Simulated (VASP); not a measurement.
# Ta16H in VASP: single point with PBE

Aim: the single point of Ta16H with PBE.

Program: VASP 6.6.1. These are calculated values, not measurements. Logs are shortened: lines on timing, memory, paths and dates and some standing lists are left out, and cuts for length are marked.

### 1 The cell of the first run

The cell holds a slab with vacuum, 17 atoms: a = 6.638 Å, b = 6.638 Å, c = 20.300 Å, α = 90.00°, β = 90.00°, γ = 90.00°.

### 2 Single point, PBE

Input file INCAR:

```
PREC = Accurate
ENCUT = 520
EDIFF = 1E-6
ISMEAR = 0
SIGMA = 0.1
LREAL = Auto
LASPH = T
NELM = 80
ALGO = Normal
ISIF = 2
LWAVE = F
LCHARG = F
LDIPOL = T
IDIPOL = 3
DIPOL = 0.5 0.5 0.328
GGA = PE
NBANDS = 102
```

Input file KPOINTS:

```
regular mesh
0
Gamma
  4 4 1
```

Input file POSCAR:

```
Ta16H
1.0
    6.6379342676      0.0000000000      0.0000000000
    0.0000000000      6.6379342676      0.0000000000
    0.0000000000      0.0000000000     20.2996559590
Ta H
16 1
Direct
    0.2500000000      0.2500000000      0.1970476745
    0.2500000000      0.7500000000      0.1970476745
    0.7500000000      0.2500000000      0.1970476745
    0.7500000000      0.7500000000      0.1970476745
    0.0000000000      0.0000000000      0.2787970190
    0.0000000000      0.5000000000      0.2787970190
    0.5000000000      0.0000000000      0.2787970190
    0.5000000000      0.5000000000      0.2787970190
    0.2500000000      0.2500000000      0.3599139068
    0.2500000000      0.7500000000      0.3599139068
    0.7500000000      0.2500000000      0.3599139068
    0.7500000000      0.7500000000      0.3599139068
    0.0000000000      0.0000000000      0.4334879358
    0.0000000000      0.5000000000      0.4334879358
    0.5000000000      0.0000000000      0.4334879358
    0.5000000000      0.5000000000      0.4334879358
    0.0000000000      0.1875000000      0.5024151028
```

Potentials or basis: VASP PAW PBE potentials, release 64 (Ta_pv, H).

Launch:

```console
$ cat potpaw_PBE.64/Ta_pv/POTCAR potpaw_PBE.64/H/POTCAR > POTCAR
$ mpirun -np 1 vasp_std > vasp.out
```

OUTCAR:

```text
PREC = Accurate
   ENCUT = 520
   EDIFF = 1E-6
   ISMEAR = 0
   LREAL = Auto
   LASPH = T
   NELM = 80
   ISIF = 2
   GGA = PE

 ion  position               nearest neighbor table
   1  0.250  0.250  0.197-   5 2.87   6 2.87   7 2.87   8 2.87   9 3.31   3 3.32   2 3.32   2 3.32
                             3 3.32
   2  0.250  0.750  0.197-   5 2.87   6 2.87   7 2.87   8 2.87  10 3.31   4 3.32   1 3.32   1 3.32
                             4 3.32
   3  0.750  0.250  0.197-   5 2.87   6 2.87   7 2.87   8 2.87  11 3.31   4 3.32   1 3.32   4 3.32
                             1 3.32
   4  0.750  0.750  0.197-   5 2.87   6 2.87   7 2.87   8 2.87  12 3.31   3 3.32   2 3.32   3 3.32
                             2 3.32
   5  0.000  0.000  0.279-   9 2.87  10 2.87  11 2.87  12 2.87   1 2.87   2 2.87   3 2.87   4 2.87
                            13 3.14   7 3.32   6 3.32   6 3.32   7 3.32
   6  0.000  0.500  0.279-   9 2.87  10 2.87  11 2.87  12 2.87   1 2.87   2 2.87   3 2.87   4 2.87
                            14 3.14   8 3.32   5 3.32   5 3.32   8 3.32
   7  0.500  0.000  0.279-   9 2.87  10 2.87  11 2.87  12 2.87   1 2.87   2 2.87   3 2.87   4 2.87
                            15 3.14   8 3.32   5 3.32   8 3.32   5 3.32
   8  0.500  0.500  0.279-   9 2.87  10 2.87  11 2.87  12 2.87   1 2.87   2 2.87   3 2.87   4 2.87
                            16 3.14   7 3.32   6 3.32   7 3.32   6 3.32
   9  0.250  0.250  0.360-  13 2.78  14 2.78  15 2.78  16 2.78   5 2.87   6 2.87   7 2.87   8 2.87
                             1 3.31  10 3.32  11 3.32  10 3.32  11 3.32
  10  0.250  0.750  0.360-  13 2.78  14 2.78  15 2.78  16 2.78   5 2.87   6 2.87   7 2.87   8 2.87
                             2 3.31   9 3.32  12 3.32   9 3.32  12 3.32
  11  0.750  0.250  0.360-  13 2.78  14 2.78  15 2.78  16 2.78   5 2.87   6 2.87   7 2.87   8 2.87
                             3 3.31   9 3.32  12 3.32  12 3.32   9 3.32
  12  0.750  0.750  0.360-  13 2.78  14 2.78  15 2.78  16 2.78   5 2.87   6 2.87   7 2.87   8 2.87
                             4 3.31  10 3.32  11 3.32  11 3.32  10 3.32
  13  0.000  0.000  0.433-  17 1.87  10 2.78  11 2.78  12 2.78   9 2.78   5 3.14  15 3.32  14 3.32
                            14 3.32  15 3.32
  14  0.000  0.500  0.433-   9 2.78  10 2.78  11 2.78  12 2.78   6 3.14  13 3.32  16 3.32  13 3.32
                            16 3.32
  15  0.500  0.000  0.433-   9 2.78  10 2.78  11 2.78  12 2.78   7 3.14  13 3.32  16 3.32  16 3.32
                            13 3.32
  16  0.500  0.500  0.433-   9 2.78  10 2.78  11 2.78  12 2.78   8 3.14  14 3.32  15 3.32  15 3.32
                            14 3.32
  17  0.000  0.188  0.502-  13 1.87

  LATTYP: Found a simple tetragonal cell.
 ALAT       =     6.6379342676
 C/A-ratio  =     3.0581284991

  Lattice vectors:

 A1 = (   6.6379342676,   0.0000000000,   0.0000000000)
 A2 = (   0.0000000000,   6.6379342676,   0.0000000000)
 A3 = (   0.0000000000,   0.0000000000,  20.2996559590)

Analysis of symmetry for initial positions (statically):
=====================================================================
 Subroutine PRICEL returns:
 Original cell was already a primitive cell.

[... 159 lines left out ...]
   LORBIT       =      0    0 simple, 1 ext, 2 COOP (PROOUT), +10 PAW based schemes
   GGA     = PE    functional components
   LHFCALC =     F    Hartree Fock is set to
   AEXX    =    0.0000 exact exchange contribution
   IVDW    =     0    specifies the selected vdW correction
   LEPSILON=     F    determine dielectric tensor
   LRPA    =     F    only Hartree local field effects (RPA)
 non-spin polarized calculation
 Gauss-broadening in eV      SIGMA  =   0.10
  energy-cutoff  :      520.00
  volume of cell :      894.45
 maximum number of plane-waves:     24163
 NGX is ok and might be reduce to    50

 dipolmoment           0.000000      0.000000      0.001060 electrons x Angstroem

 number of electron     176.9999955 magnetization

 dipolmoment           0.000000      0.000000     -0.015464 electrons x Angstroem

 Free energy of the ion-electron system (eV)
  ---------------------------------------------------
  ext. energy  EPLUGINS =         0.00000000
  ---------------------------------------------------
  free energy    TOTEN  =      -177.53227807 eV

  energy without entropy =     -177.46134511  energy(sigma->0) =     -177.49681159

 E-fermi :  -0.6043     XC(G=0):  -5.2730

 val. band max:       -0.6334872146   @ k =   0.0000   0.0000   0.0000
 cond. band min:      -0.6016550615   @ k =   0.0000   0.2500   0.0000
 fundamental gap:      0.0318321531
 Fermi energy:        -0.6043369506

 k-point     1 :       0.0000    0.0000    0.0000
  band No.  band energies     occupation
      1     -35.6188      2.00000
      2     -35.6132      2.00000
      3     -35.6070      2.00000
      4     -35.6063      2.00000
      5     -35.6039      2.00000
      6     -35.6010      2.00000
[... 916 lines left out ...]
     99      -0.1163      0.00000
    100      -0.0888      0.00000
 [bands above 100 left out]

------------------------ aborting loop because EDIFF is reached ----------------------------------------

 vacuum level on the upper side and lower side of the slab       (xc-potential included)        -0.132        -0.116

  FORCE on cell =-STRESS in cart. coord.  units (eV):
  Direction    XX          YY          ZZ          XY          YZ          ZX
  --------------------------------------------------------------------------------------
  -------------------------------------------------------------------------------------
  Total      -16.5928672    -20.3262906     -3.2409852      0.0000000      1.1206649      0.0000000
  in kB      -29.7219602    -36.4094518     -5.8054121      0.0000000      2.0073901      0.0000000
  external PRESSURE =     -23.9789413 kB  Pullay stress =       0.0000000 kB

 VOLUME and BASIS-vectors are now :
 -----------------------------------------------------------------------------
  energy-cutoff  :      520.00
  volume of cell :      894.45
      direct lattice vectors                 reciprocal lattice vectors
     6.637934268  0.000000000  0.000000000     0.150649277  0.000000000  0.000000000
     0.000000000  6.637934268  0.000000000     0.000000000  0.150649277  0.000000000
     0.000000000  0.000000000 20.299655959     0.000000000  0.000000000  0.049261919

 POSITION                                       TOTAL-FORCE (eV/Angst)
 -----------------------------------------------------------------------------------
      1.65948      1.65948      4.00000        -0.010565     -0.006955      0.771473
      1.65948      4.97845      4.00000         0.013829      0.007489      0.725413
      4.97845      1.65948      4.00000         0.010565     -0.006955      0.771473
      4.97845      4.97845      4.00000        -0.013829      0.007489      0.725413
      0.00000      0.00000      5.65948         0.000000      0.068418     -0.976905
      0.00000      3.31897      5.65948         0.000000     -0.071629     -0.827312
[... 9 lines left out ...]
      3.31897      3.31897      8.79966         0.000000      0.085256     -0.282013
      0.00000      1.24461     10.19885         0.000000      0.532666      0.010373
 -----------------------------------------------------------------------------------
    total drift:                               -0.000000      0.000261      0.005362

  FREE ENERGIE OF THE ION-ELECTRON SYSTEM (eV)
  ---------------------------------------------------
  free  energy   TOTEN  =      -177.5322780732 eV

  energy  without entropy=     -177.4613451073  energy(sigma->0) =     -177.49681159

 vacuum level on the upper side and lower side of the slab         3.265         3.287
```

stdout:

```text
POSCAR found type information on POSCAR TaH
 POSCAR found :  2 types and      17 ions
 scaLAPACK will be used
 LDA part: xc-table for (Slater+PW92), standard interpolation
 POSCAR, INCAR and KPOINTS ok, starting setup
 FFT: planning ... GRIDC
 FFT: planning ... GRID_SOFT
 FFT: planning ... GRID
 WAVECAR not read
 entering main loop
```

Run time: 50 min. Hardware: 1 thread of Intel Xeon 8259CL, shared host; peak memory 1.1 GiB.

Results:

- Free energy: -177.5323 eV
- Largest force: 1.133 eV/Å
- Band gap on the k mesh: zero (an odd number of electrons rules out a gap without spin polarisation)

Forces in eV/Å, atoms in the order of the input:
```
Ta  -0.011 -0.007  0.771
Ta   0.014  0.007  0.725
Ta   0.011 -0.007  0.771
Ta  -0.014  0.007  0.725
Ta   0.000  0.068 -0.977
Ta   0.000 -0.072 -0.827
Ta   0.000  0.051 -0.737
Ta   0.000 -0.020 -0.640
Ta   0.086 -0.006 -0.313
Ta   0.235 -0.151 -0.095
Ta  -0.086 -0.006 -0.313
Ta  -0.235 -0.151 -0.095
Ta   0.000  0.524  0.774
Ta   0.000 -0.855  0.744
Ta   0.000 -0.002 -0.244
Ta   0.000  0.085 -0.282
H    0.000  0.533  0.010
```

Caveat: spin-orbit coupling is left out, which moves the levels of the heavy elements.

The gap in the log of VASP goes by the Fermi energy; the results here count the filled bands.